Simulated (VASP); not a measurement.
# AgBr (Fm-3m) in VASP: single point with LDA

Aim: the single point of AgBr with LDA.

All numbers are computed with VASP 6.6.1; they aren't measurements. Logs are shortened: lines on timing, memory, paths and dates and some standing lists are left out, and cuts for length are marked.

### Step 1. The cell of the first run

It takes space group Fm-3m (No. 225, cubic). Conventional cell: a = 5.740 Å, b = 5.740 Å, c = 5.740 Å, α = 90.00°, β = 90.00°, γ = 90.00°. Ag (site symmetry m-3m) has 6 Br at 2.87 Å within 3.8 Å. Br (site symmetry m-3m) has 6 Ag at 2.87 Å within 3.8 Å.

### Step 2. Single point, LDA

The input, INCAR:

```
SYSTEM = AgBr
ALGO = Normal
EDIFF = 1E-6
ENCUT = 500
GGA_COMPAT = .FALSE.
ISIF = 2
ISMEAR = 0
LASPH = .TRUE.
LCHARG = .FALSE.
LREAL = .FALSE.
LWAVE = .FALSE.
NBANDS = 16
NELM = 120
PREC = Accurate
SIGMA = 0.01
```

The input, KPOINTS:

```
k-points
0
G
  4 4 4
  0 0 0
```

The input, POSCAR:

```
AgBr
1.0
    0.0000000000      2.8701500000      2.8701500000
    2.8701500000      0.0000000000      2.8701500000
    2.8701500000      2.8701500000      0.0000000000
Ag Br
1 1
Direct
    0.0000000000      0.0000000000      0.0000000000
    0.5000000000      0.5000000000      0.5000000000
```

Potentials or basis: VASP PAW LDA potentials, release 64 (Ag, Br).

On the command line:

```console
$ cat potpaw_LDA.64/Ag/POTCAR potpaw_LDA.64/Br/POTCAR > POTCAR
$ mpirun -np 1 vasp_std > vasp.out
```

OUTCAR:

```text
SYSTEM = AgBr
   EDIFF = 1E-6
   ENCUT = 500
   ISIF = 2
   ISMEAR = 0
   LASPH = .TRUE.
   LREAL = .FALSE.
   NELM = 120
   PREC = Accurate

 ion  position               nearest neighbor table
   1  0.000  0.000  0.000-   2 2.87   2 2.87   2 2.87   2 2.87   2 2.87   2 2.87
   2  0.500  0.500  0.500-   1 2.87   1 2.87   1 2.87   1 2.87   1 2.87   1 2.87

  LATTYP: Found a face centered cubic cell.
 ALAT       =     5.7403000000

  Lattice vectors:

 A1 = (   0.0000000000,   2.8701500000,   2.8701500000)
 A2 = (   2.8701500000,   0.0000000000,   2.8701500000)
 A3 = (   2.8701500000,   2.8701500000,   0.0000000000)

Analysis of symmetry for initial positions (statically):
=====================================================================
 Subroutine PRICEL returns:
 Original cell was already a primitive cell.

 Routine SETGRP: Setting up the symmetry group for a
 face centered cubic supercell.

 Subroutine GETGRP returns: Found 48 space group operations
 (whereof 48 operations were pure point group operations)
 out of a pool of 48 trial point group operations.

The static configuration has the point symmetry O_h .

Analysis of symmetry for dynamics (positions and initial velocities):
=====================================================================
 Subroutine PRICEL returns:
 Original cell was already a primitive cell.

 Routine SETGRP: Setting up the symmetry group for a
 face centered cubic supercell.

 Subroutine GETGRP returns: Found 48 space group operations
 (whereof 48 operations were pure point group operations)
 out of a pool of 48 trial point group operations.

The dynamic configuration has the point symmetry O_h .

 Subroutine INISYM returns: Found 48 space group operations
 (whereof 48 operations are pure point group operations),
 and found     1 'primitive' translations

----------------------------------------------------------------------------------------

                                     Primitive cell

  volume of cell :      47.2872

  direct lattice vectors                    reciprocal lattice vectors
     0.000000000  2.870150000  2.870150000    -0.174206923  0.174206923  0.174206923
     2.870150000  0.000000000  2.870150000     0.174206923 -0.174206923  0.174206923
     2.870150000  2.870150000  0.000000000     0.174206923  0.174206923 -0.174206923

  length of vectors
     4.059005056  4.059005056  4.059005056     0.301735242  0.301735242  0.301735242

  position of ions in fractional coordinates (direct lattice)
     0.000000000  0.000000000  0.000000000
     0.500000000  0.500000000  0.500000000

  ion indices of the primitive-cell ions
   primitive index   ion index
                 1           1
                 2           2

----------------------------------------------------------------------------------------

 KPOINTS: k-points

Automatic generation of k-mesh.
 Grid dimensions read from file:
 generate k-points for:    4    4    4

 Generating k-lattice:

  Cartesian coordinates                     Fractional coordinates (reciprocal lattice)
    -0.043551731  0.043551731  0.043551731     0.250000000  0.000000000  0.000000000
     0.043551731 -0.043551731  0.043551731     0.000000000  0.250000000  0.000000000
     0.043551731  0.043551731 -0.043551731     0.000000000  0.000000000  0.250000000

  Length of vectors
     0.075433810  0.075433810  0.075433810

  Shift w.r.t. Gamma in fractional coordinates (k-lattice)
     0.000000000  0.000000000  0.000000000

 Subroutine IBZKPT returns following result:
 ===========================================

 Found      8 irreducible k-points:

 Following reciprocal coordinates:
            Coordinates               Weight
  0.000000  0.000000  0.000000      1.000000
  0.250000  0.000000  0.000000      8.000000
  0.500000  0.000000  0.000000      4.000000
  0.250000  0.250000  0.000000      6.000000
  0.500000  0.250000  0.000000     24.000000
 -0.250000  0.250000  0.000000     12.000000
  0.500000  0.500000  0.000000      3.000000
 -0.250000  0.500000  0.250000      6.000000
   k-points           NKPTS =      8   k-points in BZ     NKDIM =      8   number of bands    NBANDS=     16
   number of dos      NEDOS =    301   number of ions     NIONS =      2
   total plane-waves  NPLWV =  27000
   dimension x,y,z NGX =    30 NGY =   30 NGZ =   30
   dimension x,y,z NGXF=    60 NGYF=   60 NGZF=   60
   ions per type =               1   1
   NGX,Y,Z   is equivalent  to a cutoff of  12.29, 12.29, 12.29 a.u.
   NGXF,Y,Z  is equivalent  to a cutoff of  24.57, 24.57, 24.57 a.u.
 SYSTEM =  AgBr
   PREC   = accura    normal or accurate (medium, high low for compatibility)
   ISTART =      0    job   : 0-new  1-cont  2-samecut
   ICHARG =      2    charge: 1-file 2-atom 10-const
   ISPIN  =      1    spin polarized calculation?
   LNONCOLLINEAR =      F non collinear calculations
   LSORBIT =      F    spin-orbit coupling
   LASPH  =      T    aspherical Exc in radial PAW
   ENCUT  =  500.0 eV  36.75 Ry    6.06 a.u.   7.40  7.40  7.40*2*pi/ulx,y,z
   NELM   =    120;   NELMIN=  2; NELMDL= -5     # of ELM steps
   EDIFF  = 0.1E-05   stopping-criterion for ELM
   LREAL  =      F    real-space projection
   EDIFFG = 0.1E-04   stopping-criterion for IOM
   NSW    =      0    number of steps for IOM
   IBRION =     -1    ionic relax: 0-MD 1-quasi-New 2-CG
   NFREE  =      0    steps in history (QN), initial steepest desc. (CG)
   ISIF   =      2    stress and relaxation
   ISYM   =      2    0-nonsym 1-usesym 2-fastsym
   POTIM  = 0.5000    time-step for ionic-motion
   TEBEG  =    0.0;   TEEND  =   0.0 temperature during run
   PSTRESS=    0.0 pullay stress
   NELECT =      18.0000    total number of electrons
   NUPDOWN=      -1.0000    fix difference up-down
   EMIN   =  10.00;   EMAX   =-10.00  energy-range for DOS
   EFERMI =   0.00;   METHOD = LEGACY
   ISMEAR =     0;   SIGMA  =   0.01  broadening in eV -4-tet -1-fermi 0-gaus
   EFERMI_NEDOS =   21; number of points for ismear=-14 and -15
   IALGO  =     38    algorithm
   IMIX   =      4    mixing-type and parameters
     AMIX     =   0.40;   BMIX     =  1.00
     AMIX_MAG =   1.60;   BMIX_MAG =  1.00
  volume/ion in A,a.u.               =      23.64       159.55
  Fermi-wavevector in a.u.,A,eV,Ry     =   1.186454  2.242074 19.152570  1.407674
  Thomas-Fermi vector in A             =   2.322627
   LORBIT       =      0    0 simple, 1 ext, 2 COOP (PROOUT), +10 PAW based schemes
   GGA     = CA    functional components
   LHFCALC =     F    Hartree Fock is set to
   AEXX    =    0.0000 exact exchange contribution
   IVDW    =     0    specifies the selected vdW correction
   LEPSILON=     F    determine dielectric tensor
   LRPA    =     F    only Hartree local field effects (RPA)
 non-spin polarized calculation
 Gauss-broadening in eV      SIGMA  =   0.01
  energy-cutoff  :      500.00
  volume of cell :       47.29
 maximum number of plane-waves:      1243
 NGX is ok and might be reduce to    30
   NGX = 15   NGY = 15   NGZ = 15

 number of electron      18.0000002 magnetization

 Free energy of the ion-electron system (eV)
  ---------------------------------------------------
  ext. energy  EPLUGINS =         0.00000000
  ---------------------------------------------------
  free energy    TOTEN  =        -6.33161928 eV

  energy without entropy =       -6.33161928  energy(sigma->0) =       -6.33161928

 E-fermi :   3.5682     XC(G=0): -10.2704

 val. band max:        3.5071480704   @ k =   0.5000   0.0000   0.0000
 cond. band min:       3.9068409066   @ k =   0.0000   0.0000   0.0000
 fundamental gap:      0.3996928361
 Fermi energy:         3.5681830014

 k-point     1 :       0.0000    0.0000    0.0000
  band No.  band energies     occupation
      1     -11.5797      2.00000
      2       0.6279      2.00000
      3       0.6279      2.00000
      4       0.6279      2.00000
      5       0.6288      2.00000
      6       0.6288      2.00000
[... 8 lines left out ...]
     15      15.0124      0.00000
     16      15.0124      0.00000

 k-point     2 :       0.2500    0.0000    0.0000
  band No.  band energies     occupation
      1     -11.3611      2.00000
      2      -0.7240      2.00000
      3      -0.2618      2.00000
      4      -0.2618      2.00000
      5       0.7817      2.00000
      6       0.7817      2.00000
[... 8 lines left out ...]
     15      14.7701      0.00000
     16      14.7701      0.00000

 k-point     3 :       0.5000    0.0000    0.0000
  band No.  band energies     occupation
      1     -11.1202      2.00000
      2      -1.8555      2.00000
      3      -0.7251      2.00000
      4      -0.7251      2.00000
      5       0.9439      2.00000
      6       0.9439      2.00000
[... 8 lines left out ...]
     15      16.6394      0.00000
     16      16.6394      0.00000

 k-point     4 :       0.2500    0.2500    0.0000
  band No.  band energies     occupation
      1     -11.3148      2.00000
      2      -1.0222      2.00000
      3       0.4042      2.00000
      4       0.4042      2.00000
      5       0.4842      2.00000
      6       0.7106      2.00000
[... 8 lines left out ...]
     15      17.1218      0.00000
     16      18.1993      0.00000

 k-point     5 :       0.5000    0.2500    0.0000
  band No.  band energies     occupation
      1     -11.1059      2.00000
      2      -1.2152      2.00000
      3      -0.5773      2.00000
      4      -0.3604      2.00000
      5       0.7679      2.00000
      6       0.9860      2.00000
[... 8 lines left out ...]
     15      17.2239      0.00000
     16      18.0962      0.00000

 k-point     6 :      -0.2500    0.2500    0.0000
  band No.  band energies     occupation
      1     -11.1555      2.00000
      2      -1.3670      2.00000
      3      -0.6517      2.00000
      4      -0.2824      2.00000
      5       0.8590      2.00000
      6       0.9301      2.00000
[... 8 lines left out ...]
     15      16.9345      0.00000
     16      17.6303      0.00000

 k-point     7 :       0.5000    0.5000    0.0000
  band No.  band energies     occupation
      1     -11.0898      2.00000
      2      -0.8333      2.00000
      3       0.3423      2.00000
      4       0.6534      2.00000
      5       0.6534      2.00000
      6       0.7936      2.00000
[... 8 lines left out ...]
     15      18.3865      0.00000
     16      18.3865      0.00000

 k-point     8 :      -0.2500    0.5000    0.2500
  band No.  band energies     occupation
      1     -11.0569      2.00000
      2      -0.7577      2.00000
      3      -0.5062      2.00000
      4      -0.5062      2.00000
      5       1.0516      2.00000
      6       1.0578      2.00000
[... 8 lines left out ...]
     15      16.1465      0.00000
     16      18.3489      0.00000

------------------------ aborting loop because EDIFF is reached ----------------------------------------

  FORCE on cell =-STRESS in cart. coord.  units (eV):
  Direction    XX          YY          ZZ          XY          YZ          ZX
  --------------------------------------------------------------------------------------
  -------------------------------------------------------------------------------------
  Total       -1.1299147     -1.1299147     -1.1299147      0.0000000      0.0000000     -0.0000000
  in kB      -38.2835718    -38.2835718    -38.2835718      0.0000000      0.0000000     -0.0000000
  external PRESSURE =     -38.2835718 kB  Pullay stress =       0.0000000 kB

 VOLUME and BASIS-vectors are now :
 -----------------------------------------------------------------------------
  energy-cutoff  :      500.00
  volume of cell :       47.29
      direct lattice vectors                 reciprocal lattice vectors
     0.000000000  2.870150000  2.870150000    -0.174206923  0.174206923  0.174206923
     2.870150000  0.000000000  2.870150000     0.174206923 -0.174206923  0.174206923
     2.870150000  2.870150000  0.000000000     0.174206923  0.174206923 -0.174206923

 POSITION                                       TOTAL-FORCE (eV/Angst)
 -----------------------------------------------------------------------------------
      0.00000      0.00000      0.00000         0.000000     -0.000000      0.000000
      2.87015      2.87015      2.87015        -0.000000      0.000000     -0.000000
 -----------------------------------------------------------------------------------
    total drift:                               -0.000000      0.000000      0.000000

  FREE ENERGIE OF THE ION-ELECTRON SYSTEM (eV)
  ---------------------------------------------------
  free  energy   TOTEN  =        -6.3316192825 eV

  energy  without entropy=       -6.3316192825  energy(sigma->0) =       -6.33161928
```

Run time: 3.5 s. Hardware: 1 thread of Intel Xeon 6975P-C (Granite Rapids), shared host; peak memory 0.14 GiB.

What came out:

| Property | Result |
| --- | --- |
| Free energy | -6.3316 eV |
| Pressure | -3.8 GPa |
| Band gap on the k mesh | 0.40 eV, indirect (least direct gap 2.32 eV) |

Caveat: the k points lie up to 0.47 Å⁻¹ apart. A k mesh can miss the band edges.
